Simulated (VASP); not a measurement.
A run of VASP 6.6.1 is set up as follows.

The input INCAR:

```
  PREC = Accurate
  ENCUT = 400
  EDIFF = 1E-6
  ISMEAR = 1
  SIGMA = 0.1
  LREAL = False
  LASPH = True
  NELM = 120
  ALGO = Normal
  ISIF = 2
  LWAVE = False
  LCHARG = False
  LDIPOL = True
  IDIPOL = 3
  DIPOL = 0.5 0.5 0.701
  GGA = PE
  NBANDS = 22
  GGA_COMPAT = False
  NELMDL = -8
```

Contents of KPOINTS:

```
Automatic mesh
0
Gamma
  8 8 1
```

POSCAR

```
Al
1.0
    4.2272125028      0.0000000000      0.0000000000
    0.0000000000      4.2272125028      0.0000000000
    0.0000000000      0.0000000000     29.1052355858
Al
8
Direct
    0.0000000000      0.0000000000      0.5918157551
    0.5000000000      0.5000000000      0.6022786614
    0.5000000000      1.0000000000      0.6671592064
    0.0000000000      0.5000000000      0.6671592064
    0.0000000000      1.0000000000      0.7350403416
    0.5000000000      0.5000000000      0.7361577589
    0.5000000000      1.0000000000      0.8050110436
    0.0000000000      0.5000000000      0.8050110436
```

Potentials or basis: VASP PAW PBE potentials, release 64 (Al).

The run is started by

```console
$ cat potpaw_PBE.64/Al/POTCAR > POTCAR
$ mpirun -np 1 vasp_std > vasp.out
```

Predict the band gap on the k mesh.

zero (bands 12 and 13 overlap by 1.01 eV).

Predict the largest force.

0.341 eV/Å.

Forces on the atoms (eV/Å):
```
Al   0.000  0.000  0.341
Al   0.000  0.000 -0.313
Al   0.000  0.000  0.002
Al   0.000  0.000  0.002
Al   0.000  0.000  0.049
Al   0.000  0.000 -0.042
Al   0.000  0.000 -0.020
Al   0.000  0.000 -0.020
```

Time and hardware: the PBE single point behind this (8 atoms in its input) took 3.4 min (wall time) on one MPI rank of Intel Xeon (Emerald Rapids). The host was shared, so the time is rough.
